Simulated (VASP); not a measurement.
# CuO (P4/nmm) in VASP: single point with r2SCAN+U

Aim: the single point of CuO with r2SCAN+U.

All numbers are computed with VASP 6.6.1; they aren't measurements. Logs are shortened: lines on timing, memory, paths and dates and some standing lists are left out, and cuts for length are marked.

**1. The cell of the first run**

The typed cell holds 4 atoms: a = 3.862 Å, b = 3.862 Å, c = 3.276 Å, α = 90.00°, β = 90.00°, γ = 90.00°.

**2. Single point, r2SCAN+U**

The input, POSCAR:

```
CuO
1.0
    3.8622903560      0.0000000000      0.0000000000
    0.0000000000      3.8622903560      0.0000000000
    0.0000000000      0.0000000000      3.2757626730
Cu O
2 2
Direct
    0.0000000000      0.0000000000      0.0000000000
    0.5000000000      0.5000000000      0.0000000000
    0.5000000000      0.0000000000     -0.0006056856
    0.0000000000      0.5000000000      1.0006056856
```

The input, INCAR.step1:

```
SYSTEM = CuO
PREC = Accurate
ENCUT = 900
ISMEAR = -1
SIGMA = 0.05
LREAL = .FALSE.
LASPH = .TRUE.
NELM = 200
LMAXMIX = 4
LDAU = .TRUE.
LDAUTYPE = 2
LDAUL = 2 -1
LDAUU = 5.3 0
LDAUJ = 0 0
NBANDS = 33
GGA = PE
ALGO = Normal
EDIFF = 1E-5
LWAVE = .TRUE.
LCHARG = .FALSE.
GGA_COMPAT = .FALSE.
```

The input, INCAR.step2:

```
SYSTEM = CuO
PREC = Accurate
ENCUT = 900
EDIFF = 1E-6
ISMEAR = -1
SIGMA = 0.05
LREAL = .FALSE.
LASPH = .TRUE.
NELM = 200
ALGO = Normal
ISIF = 2
LWAVE = .FALSE.
LCHARG = .FALSE.
LMAXMIX = 4
LDAU = .TRUE.
LDAUTYPE = 2
LDAUL = 2 -1
LDAUU = 5.3 0
LDAUJ = 0 0
LDAUPRINT = 1
METAGGA = R2SCAN
LMIXTAU = .TRUE.
NBANDS = 33
ISTART = 1
GGA_COMPAT = .FALSE.
```

The input, KPOINTS:

```
Automatic mesh
0
G
  8 8 6
  0 0 0
```

Potentials or basis: VASP PAW PBE potentials, release 64 (Cu_sv_GW, O).

Launch:

```bash
> cat potpaw_PBE.64/Cu_sv_GW/POTCAR potpaw_PBE.64/O/POTCAR > POTCAR
> cp INCAR.step1 INCAR
> mpirun -np 1 vasp_std > vasp.out
> cp INCAR.step2 INCAR
> mpirun -np 1 vasp_std > vasp.out
```

OUTCAR:

```text
SYSTEM = CuO
   PREC = Accurate
   ENCUT = 900
   EDIFF = 1E-6
   ISMEAR = -1
   LREAL = .FALSE.
   LASPH = .TRUE.
   NELM = 200
   ISIF = 2
   METAGGA = R2SCAN
   ISTART = 1

 ion  position               nearest neighbor table
   1  0.000  0.000  0.000-   3 1.93   4 1.93   4 1.93   3 1.93
   2  0.500  0.500  0.000-   3 1.93   4 1.93   3 1.93   4 1.93
   3  0.500  0.000  0.999-   1 1.93   2 1.93   2 1.93   1 1.93
   4  0.000  0.500  0.001-   1 1.93   2 1.93   1 1.93   2 1.93

  LATTYP: Found a simple tetragonal cell.
 ALAT       =     3.8622903560
 C/A-ratio  =     0.8481399302

  Lattice vectors:

 A1 = (   3.8622903560,   0.0000000000,   0.0000000000)
 A2 = (   0.0000000000,   3.8622903560,   0.0000000000)
 A3 = (   0.0000000000,   0.0000000000,   3.2757626730)

Analysis of symmetry for initial positions (statically):
=====================================================================
 Subroutine PRICEL returns:
 Original cell was already a primitive cell.

 Routine SETGRP: Setting up the symmetry group for a
 simple tetragonal supercell.

 Subroutine GETGRP returns: Found 16 space group operations
 (whereof  8 operations were pure point group operations)
 out of a pool of 16 trial point group operations.

The static configuration has the point symmetry D_2d.
 The point group associated with its full space group is D_4h.

Analysis of symmetry for dynamics (positions and initial velocities):
=====================================================================
 Subroutine PRICEL returns:
 Original cell was already a primitive cell.

 Routine SETGRP: Setting up the symmetry group for a
 simple tetragonal supercell.

 Subroutine GETGRP returns: Found 16 space group operations
 (whereof  8 operations were pure point group operations)
 out of a pool of 16 trial point group operations.

The dynamic configuration has the point symmetry D_2d.
 The point group associated with its full space group is D_4h.

 Subroutine INISYM returns: Found 16 space group operations
 (whereof  8 operations are pure point group operations),
 and found     1 'primitive' translations

----------------------------------------------------------------------------------------

                                     Primitive cell

  volume of cell :      48.8655

  direct lattice vectors                    reciprocal lattice vectors
     3.862290356  0.000000000  0.000000000     0.258913729  0.000000000  0.000000000
     0.000000000  3.862290356  0.000000000     0.000000000  0.258913729  0.000000000
     0.000000000  0.000000000  3.275762673     0.000000000  0.000000000  0.305272420

  length of vectors
     3.862290356  3.862290356  3.275762673     0.258913729  0.258913729  0.305272420

  position of ions in fractional coordinates (direct lattice)
     0.000000000  0.000000000  0.000000000
     0.500000000  0.500000000  0.000000000
     0.500000000  0.000000000  0.999394314
     0.000000000  0.500000000  0.000605686

  ion indices of the primitive-cell ions
   primitive index   ion index
                 1           1
                 2           2
                 3           3
                 4           4

----------------------------------------------------------------------------------------

 KPOINTS: Automatic mesh

Automatic generation of k-mesh.
 Grid dimensions read from file:
 generate k-points for:    8    8    6

 Generating k-lattice:

  Cartesian coordinates                     Fractional coordinates (reciprocal lattice)
     0.032364216  0.000000000  0.000000000     0.125000000  0.000000000  0.000000000
     0.000000000  0.032364216  0.000000000     0.000000000  0.125000000  0.000000000
     0.000000000  0.000000000  0.050878737     0.000000000  0.000000000  0.166666667

  Length of vectors
[... 55 lines left out ...]
   EDIFF  = 0.1E-05   stopping-criterion for ELM
   LREAL  =      F    real-space projection
   EDIFFG = 0.1E-04   stopping-criterion for IOM
   NSW    =      0    number of steps for IOM
   IBRION =     -1    ionic relax: 0-MD 1-quasi-New 2-CG
   NFREE  =      0    steps in history (QN), initial steepest desc. (CG)
   ISIF   =      2    stress and relaxation
   ISYM   =      2    0-nonsym 1-usesym 2-fastsym
   POTIM  = 0.5000    time-step for ionic-motion
   TEBEG  =    0.0;   TEEND  =   0.0 temperature during run
   PSTRESS=    0.0 pullay stress
   NELECT =      50.0000    total number of electrons
   NUPDOWN=      -1.0000    fix difference up-down
   EMIN   =  10.00;   EMAX   =-10.00  energy-range for DOS
   EFERMI =   0.00;   METHOD = LEGACY
   ISMEAR =    -1;   SIGMA  =   0.05  broadening in eV -4-tet -1-fermi 0-gaus
   EFERMI_NEDOS =   21; number of points for ismear=-14 and -15
   IALGO  =     38    algorithm
   IMIX   =      4    mixing-type and parameters
     AMIX     =   0.40;   BMIX     =  1.00
     AMIX_MAG =   1.60;   BMIX_MAG =  1.00
  volume/ion in A,a.u.               =      12.22        82.44
  Fermi-wavevector in a.u.,A,eV,Ry     =   1.649671  3.117427 37.027103  2.721415
  Thomas-Fermi vector in A             =   2.738751
   LORBIT       =      0    0 simple, 1 ext, 2 COOP (PROOUT), +10 PAW based schemes
 LDA+U is selected, type is set to LDAUTYPE =  2
   angular momentum for each species LDAUL =     2   -1
   U (eV)           for each species LDAUU =   5.3  0.0
   J (eV)           for each species LDAUJ =   0.0  0.0
   METAGGA = R2SCAN    functional components
   LHFCALC =     F    Hartree Fock is set to
   AEXX    =    0.0000 exact exchange contribution
   IVDW    =     0    specifies the selected vdW correction
   LEPSILON=     F    determine dielectric tensor
   LRPA    =     F    only Hartree local field effects (RPA)
 non-spin polarized calculation
  energy-cutoff  :      900.00
  volume of cell :       48.87
 maximum number of plane-waves:      3026
 NGX is ok and might be reduce to    40

atom =   1  type =  1  l = 2

 onsite density matrix

spin component  1

  0.9590  0.0000  0.0000  0.0000 -0.0000
  0.0000  0.9542 -0.0000  0.0000  0.0000
  0.0000 -0.0000  0.9231 -0.0000 -0.0000
  0.0000  0.0000 -0.0000  0.9542 -0.0000
 -0.0000  0.0000 -0.0000 -0.0000  0.7098

spin component  2

  0.9590  0.0000  0.0000  0.0000 -0.0000
  0.0000  0.9542 -0.0000  0.0000  0.0000
  0.0000 -0.0000  0.9231 -0.0000 -0.0000
  0.0000  0.0000 -0.0000  0.9542 -0.0000
 -0.0000  0.0000 -0.0000 -0.0000  0.7098

 occupancies and eigenvectors

  o =  0.7098  v =  0.0000 -0.0000  0.0000  0.0000  1.0000  0.0000  0.0000  0.0000  0.0000  0.0000      0.0000  0.0000  0.0000  0.0000  0.0000  0.0000  0.0000  0.0000  0.0000  0.0000
  o =  0.7098  v =  0.0000  0.0000  0.0000  0.0000  0.0000  0.0000 -0.0000  0.0000  0.0000  1.0000      0.0000  0.0000  0.0000  0.0000  0.0000  0.0000  0.0000  0.0000  0.0000  0.0000
  o =  0.9231  v =  0.0000 -0.0000 -1.0000 -0.0000  0.0000  0.0000  0.0000  0.0000  0.0000  0.0000      0.0000  0.0000  0.0000  0.0000  0.0000  0.0000  0.0000  0.0000  0.0000  0.0000
  o =  0.9231  v =  0.0000  0.0000  0.0000  0.0000  0.0000  0.0000 -0.0000 -1.0000 -0.0000  0.0000      0.0000  0.0000  0.0000  0.0000  0.0000  0.0000  0.0000  0.0000  0.0000  0.0000
  o =  0.9542  v =  0.0000  0.8656 -0.0000 -0.5008  0.0000  0.0000  0.0000  0.0000  0.0000  0.0000      0.0000  0.0000  0.0000  0.0000  0.0000  0.0000  0.0000  0.0000  0.0000  0.0000
  o =  0.9542  v =  0.0000  0.0000  0.0000  0.0000  0.0000  0.0000  0.8656 -0.0000 -0.5008  0.0000      0.0000  0.0000  0.0000  0.0000  0.0000  0.0000  0.0000  0.0000  0.0000  0.0000
  o =  0.9542  v =  0.0000  0.0000  0.0000  0.0000  0.0000  0.0000  0.5008 -0.0000  0.8656  0.0000      0.0000  0.0000  0.0000  0.0000  0.0000  0.0000  0.0000  0.0000  0.0000  0.0000
  o =  0.9542  v =  0.0000  0.5008 -0.0000  0.8656  0.0000  0.0000  0.0000  0.0000  0.0000  0.0000      0.0000  0.0000  0.0000  0.0000  0.0000  0.0000  0.0000  0.0000  0.0000  0.0000
  o =  0.9590  v =  1.0000  0.0000  0.0000  0.0000  0.0000  0.0000  0.0000  0.0000  0.0000  0.0000      0.0000  0.0000  0.0000  0.0000  0.0000  0.0000  0.0000  0.0000  0.0000  0.0000
  o =  0.9590  v =  0.0000  0.0000  0.0000  0.0000  0.0000  1.0000  0.0000  0.0000  0.0000  0.0000      0.0000  0.0000  0.0000  0.0000  0.0000  0.0000  0.0000  0.0000  0.0000  0.0000

atom =   2  type =  1  l = 2

 onsite density matrix

spin component  1

  0.9590 -0.0000  0.0000  0.0000 -0.0000
 -0.0000  0.9542  0.0000  0.0000  0.0000
  0.0000  0.0000  0.9231  0.0000 -0.0000
  0.0000  0.0000  0.0000  0.9542 -0.0000
 -0.0000  0.0000 -0.0000 -0.0000  0.7098

spin component  2

  0.9590 -0.0000  0.0000  0.0000 -0.0000
 -0.0000  0.9542  0.0000  0.0000  0.0000
  0.0000  0.0000  0.9231  0.0000 -0.0000
  0.0000  0.0000  0.0000  0.9542 -0.0000
 -0.0000  0.0000 -0.0000 -0.0000  0.7098

 occupancies and eigenvectors

  o =  0.7098  v =  0.0000  0.0000 -0.0000 -0.0000 -1.0000  0.0000  0.0000  0.0000  0.0000  0.0000      0.0000  0.0000  0.0000  0.0000  0.0000  0.0000  0.0000  0.0000  0.0000  0.0000
  o =  0.7098  v =  0.0000  0.0000  0.0000  0.0000  0.0000  0.0000  0.0000 -0.0000 -0.0000 -1.0000      0.0000  0.0000  0.0000  0.0000  0.0000  0.0000  0.0000  0.0000  0.0000  0.0000
  o =  0.9231  v =  0.0000  0.0000  1.0000  0.0000 -0.0000  0.0000  0.0000  0.0000  0.0000  0.0000      0.0000  0.0000  0.0000  0.0000  0.0000  0.0000  0.0000  0.0000  0.0000  0.0000
  o =  0.9231  v =  0.0000  0.0000  0.0000  0.0000  0.0000  0.0000  0.0000  1.0000  0.0000 -0.0000      0.0000  0.0000  0.0000  0.0000  0.0000  0.0000  0.0000  0.0000  0.0000  0.0000
  o =  0.9542  v =  0.0000  0.0000  0.0000  0.0000  0.0000  0.0000  0.9785 -0.0000  0.2060  0.0000      0.0000  0.0000  0.0000  0.0000  0.0000  0.0000  0.0000  0.0000  0.0000  0.0000
  o =  0.9542  v =  0.0000  0.9785 -0.0000  0.2060  0.0000  0.0000  0.0000  0.0000  0.0000  0.0000      0.0000  0.0000  0.0000  0.0000  0.0000  0.0000  0.0000  0.0000  0.0000  0.0000
  o =  0.9542  v =  0.0000  0.0000  0.0000  0.0000  0.0000  0.0000  0.2060  0.0000 -0.9785  0.0000      0.0000  0.0000  0.0000  0.0000  0.0000  0.0000  0.0000  0.0000  0.0000  0.0000
  o =  0.9542  v =  0.0000  0.2060  0.0000 -0.9785  0.0000  0.0000  0.0000  0.0000  0.0000  0.0000      0.0000  0.0000  0.0000  0.0000  0.0000  0.0000  0.0000  0.0000  0.0000  0.0000
  o =  0.9590  v =  1.0000  0.0000  0.0000  0.0000  0.0000  0.0000  0.0000  0.0000  0.0000  0.0000      0.0000  0.0000  0.0000  0.0000  0.0000  0.0000  0.0000  0.0000  0.0000  0.0000
  o =  0.9590  v =  0.0000  0.0000  0.0000  0.0000  0.0000  1.0000  0.0000  0.0000  0.0000  0.0000      0.0000  0.0000  0.0000  0.0000  0.0000  0.0000  0.0000  0.0000  0.0000  0.0000

 number of electron      50.0000028 magnetization

 Free energy of the ion-electron system (eV)
  ---------------------------------------------------
  ext. energy  EPLUGINS =         0.00000000
  ---------------------------------------------------
  free energy    TOTEN  =       -31.52083086 eV

  energy without entropy =      -31.50378290  energy(sigma->0) =      -31.51230688

 E-fermi :   2.9552     XC(G=0): -11.5126

 val. band max:        2.9313253025   @ k =   0.5000   0.1250   0.0000
 cond. band min:       2.9698040386   @ k =   0.3750   0.1250   0.3333
 fundamental gap:      0.0384787361
 Fermi energy:         2.9551983935

 k-point     1 :       0.0000    0.0000    0.0000
  band No.  band energies     occupation
      1    -112.1434      2.00000
      2    -112.1398      2.00000
      3     -68.2083      2.00000
      4     -68.2083      2.00000
      5     -68.1840      2.00000
      6     -68.1840      2.00000
[... 853 lines left out ...]
     32      15.6107      0.00000
     33      18.2525      0.00000

 [... further k-points ...]

------------------------ aborting loop because EDIFF is reached ----------------------------------------

  FORCE on cell =-STRESS in cart. coord.  units (eV):
  Direction    XX          YY          ZZ          XY          YZ          ZX
  --------------------------------------------------------------------------------------
  -------------------------------------------------------------------------------------
  Total       -1.4577420     -1.4577420      0.1569444      0.0000000     -0.0000000      0.0000000
  in kB      -47.7957182    -47.7957182      5.1458138      0.0000000     -0.0000000      0.0000000
  external PRESSURE =     -30.1485409 kB  Pullay stress =       0.0000000 kB

 VOLUME and BASIS-vectors are now :
 -----------------------------------------------------------------------------
  energy-cutoff  :      900.00
  volume of cell :       48.87
      direct lattice vectors                 reciprocal lattice vectors
     3.862290356  0.000000000  0.000000000     0.258913729  0.000000000  0.000000000
     0.000000000  3.862290356  0.000000000     0.000000000  0.258913729  0.000000000
     0.000000000  0.000000000  3.275762673     0.000000000  0.000000000  0.305272420

 POSITION                                       TOTAL-FORCE (eV/Angst)
 -----------------------------------------------------------------------------------
      0.00000      0.00000      0.00000         0.000000      0.000000      0.000000
      1.93115      1.93115      0.00000         0.000000     -0.000000      0.000000
      1.93115      0.00000      3.27378        -0.000000      0.000000      0.003161
      0.00000      1.93115      0.00198         0.000000      0.000000     -0.003161
 -----------------------------------------------------------------------------------
    total drift:                               -0.000000      0.000000     -0.000000

  FREE ENERGIE OF THE ION-ELECTRON SYSTEM (eV)
  ---------------------------------------------------
  free  energy   TOTEN  =       -31.5208308612 eV

  energy  without entropy=      -31.5037828978  energy(sigma->0) =      -31.51230688
```

Wall time 8.4 min (1 thread of Intel Xeon 6975P-C (Granite Rapids), shared host); peak memory 0.38 GiB.

Results:

| Item | Value |
| --- | --- |
| Free energy | -31.5208 eV |
| Pressure | -3.0 GPa |
| Largest force | 0.003 eV/Å |
| Band gap on the k mesh | zero (bands 25 and 26 overlap by 3.41 eV) |

Forces on the atoms (eV/Å):
```
Cu   0.000  0.000  0.000
Cu   0.000  0.000  0.000
O    0.000  0.000  0.003
O    0.000  0.000 -0.003
```

Stress tensor (GPa, compression positive):
```
-4.78  0.00  0.00
 0.00 -4.78  0.00
 0.00  0.00  0.51
```

Levels at points of the mesh, in eV from the Fermi level:
| k point | band 24 | band 25 | band 26 | band 27 | band 28 | band 29 |
| --- | --- | --- | --- | --- | --- | --- |
| (0.00, 0.00, 0.00) | -2.38 | -1.57 | -1.27 | 2.31 | 5.96 | 12.40 |
| (0.50, 0.00, 0.00) | -1.17 | -0.61 | -0.61 | 5.98 | 5.98 | 12.84 |
| (0.50, 0.50, 0.00) | -0.57 | 2.12 | 2.12 | 7.73 | 7.73 | 7.96 |
| (0.00, 0.00, 0.50) | -2.39 | -2.37 | -1.27 | 5.85 | 6.71 | 8.93 |
| (0.50, 0.00, 0.50) | -1.86 | -0.18 | -0.18 | 5.68 | 5.68 | 10.56 |
| (0.50, 0.50, 0.50) | -1.06 | 2.14 | 2.14 | 4.43 | 4.43 | 12.10 |

Eigenvalues of the final occupation matrices:
```tsv
site	spin	trace	eigenvalues
site 1 d	1	4.50	0.71 0.92 0.95 0.95 0.96
site 1 d	2	4.50	0.71 0.92 0.95 0.95 0.96
site 2 d	1	4.50	0.71 0.92 0.95 0.95 0.96
site 2 d	2	4.50	0.71 0.92 0.95 0.95 0.96
```

Caveat: the stress differs along the axes, from -5 to 1 GPa; the PAW data sets were made with another functional, which shifts forces and pressure a little; U without spin polarisation on a metal has little footing.

The gap in the log of VASP goes by the Fermi energy; the results here count the filled bands.